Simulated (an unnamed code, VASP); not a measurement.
CsCdCl3 in VASP and in the unnamed code

Contents of INCAR:

```
SYSTEM = CsCdCl3
PREC = Accurate ; ENCUT = 520
EDIFF = 1E-6 ; ISMEAR = 0
SIGMA = 0.02 ; LREAL = .False.
LASPH = .True. ; NELM = 80
ALGO = Normal ; ISIF = 2
LWAVE = .False. ; LCHARG = .True.
LELF = .True. ; LVHAR = .True.
NBANDS = 29
```

The input KPOINTS:

```
Automatic mesh
0
Gamma
  6 6 6
  0 0 0
```

Contents of POSCAR:

```
CsCdCl3
1.0
    5.1121726469      0.0000000000      0.0000000000
    0.0000000000      5.1121726469      0.0000000000
    0.0000000000      0.0000000000      5.0099291940
Cs Cd Cl
1 1 3
Direct
    0.0000000000      0.0000000000      0.0000000000
    0.5000000000      0.5000000000      0.5000000000
    0.0000000000      0.5000000000      0.5000000000
    0.5000000000      0.0000000000      0.5000000000
    0.5000000000      0.5000000000      0.0000000000
```

Input for the unnamed code:

```yaml
crystal:
  lattice:
    - [5.1121726469, 0.0, 0.0]
    - [0.0, 5.1121726469, 0.0]
    - [0.0, 0.0, 5.009929194]
  atoms:
    - { symbol: Cs, position: [0.0, 0.0, 0.0] }
    - { symbol: Cd, position: [0.5, 0.5, 0.5] }
    - { symbol: Cl, position: [0.0, 0.5, 0.5] }
    - { symbol: Cl, position: [0.5, 0.0, 0.5] }
    - { symbol: Cl, position: [0.5, 0.5, 0.0] }
basis:
  ecutwfc: 420
kpoints:
  mp_grid: { grid: [6, 6, 6] }
hamiltonian:
  xc: lda
scf:
  occupations: { method: gaussian, width: 0.02 }
output:
  forces: true
  stress: true
  eigenvalues: true
  write_density: true
  write_potential: true
  elf: true
  volumetric_format: npy
```

Change from the starting cell: strain along c alone, the other axes held, atoms relaxed: -2.0 %.

Alike in both runs: task single point; functional LDA; k mesh 6 × 6 × 6; occupations gaussian, width 0.02 eV; no spin polarisation.

```csv
,VASP,unnamed code
version,VASP 6.6.1,unnamed code
potentials or method,"VASP PAW LDA potentials, release 64 (Cs_sv, Cd, Cl)","scalar-relativistic, plane waves, PAW"
plane-wave cutoff (eV),520,420
valence electrons in the cell,42,50
```

|  | VASP | unnamed code | unnamed code less VASP |
| --- | --- | --- | --- |
| gap on the k mesh at the Fermi level (eV) | 1.60 | 1.57 | -0.029 |
| least direct gap on the mesh (eV) | 2.43 | 2.41 | -0.022 |
| pressure (GPa) | 1.3 | 1.0 | -0.32 |
| traceless stress, the component that is largest in VASP (GPa) | 0.83 | 0.79 | -0.040 |

LDA's correlation is that of Perdew and Zunger in VASP and of Perdew and Wang (1992) in the unnamed code. VASP's potentials hold 42 valence electrons a cell and the unnamed code's 50, so a difference there can come from the potentials and not from the codes.

Spin-orbit coupling is off throughout.

Cost of the runs:

- unnamed code: 9.6 s of wall time on 1 thread of an Arm Neoverse V2, started by `dft run input.yaml --threads 1 --pin off --max-ram 2560MiB --backend cpu --events-out ev --progress --plain --runs-dir out`.

Each run was timed once on a host shared with other jobs, which can slow it. A run may also have computed things that aren't shown. The unnamed code was a development build.
